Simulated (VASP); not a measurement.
TePb4Se3:

```xyz
8
Lattice="-3.1214 3.1214 6.2428 3.1214 -3.1214 6.2428 3.1214 3.1214 -6.2428" Properties=species:S:1:pos:R:3 pbc="T T T"
Te    0.0000    0.0000    6.2428
Pb    3.1214    0.0000    0.0000
Pb    0.0000    0.0000    9.3642
Pb    0.0000    3.1214    0.0000
Pb    0.0000    0.0000    3.1214
Se    0.0000    3.1214    3.1214
Se    3.1214    0.0000    3.1214
Se    0.0000    0.0000    0.0000
```

* Program: VASP 6.6.1
* Task: relaxation of cell and atoms
* Functional: PBE
* Potentials or basis: VASP PAW PBE potentials, release 64 (Te, Pb_d, Se)
* Cutoff: 600 eV
* k mesh: 4 × 4 × 4
* Occupations: gaussian, width 0.1 eV
* Spin: no spin polarisation

At the start: pressure 1.7 GPa; volume 30.41 Å³/atom.

How do energy, volume and symmetry change on relaxing?

Over 8 steps the energy falls by 11.1 meV/atom and the volume is 31.51 Å³/atom (+3.6 %); space group I4/mmm (No. 139, to 0.1 Å) before and after.

The path:
```csv
step,energy change (eV),largest force (eV/Å),pressure (GPa),volume (Å³)
1,0.0000,0.4270,1.72,243.30
2,-0.0578,0.3067,-0.49,254.99
3,-0.0595,0.3251,-0.18,253.19
4,-0.0699,0.2624,-0.14,252.85
5,-0.0864,0.0696,0.03,251.83
6,-0.0869,0.0251,0.07,251.61
7,-0.0880,0.0114,-0.05,252.34
8,-0.0884,0.0019,-0.01,252.10
```

Final structure:
```xyz
8
Lattice="-3.1651 3.1651 6.2912 3.1651 -3.1651 6.2912 3.1651 3.1651 -6.2912" Properties=species:S:1:pos:R:3 pbc="T T T"
Te    0.0000    0.0000    6.2912
Pb    3.1651    0.0000    0.0000
Pb    0.0000    0.0000    9.5391
Pb    0.0000    3.1651    0.0000
Pb    3.1651    3.1651   -3.2478
Se    0.0000    3.1651    3.1456
Se    3.1651    0.0000    3.1456
Se    0.0000    0.0000    0.0000
```

The PBE cell relaxation behind this (8 atoms in its input) needed 16 min of wall time on one MPI rank of Intel Xeon 6975P-C (Granite Rapids). The command was `mpirun -np 1 vasp_std > vasp.out`. The host was shared with other jobs.
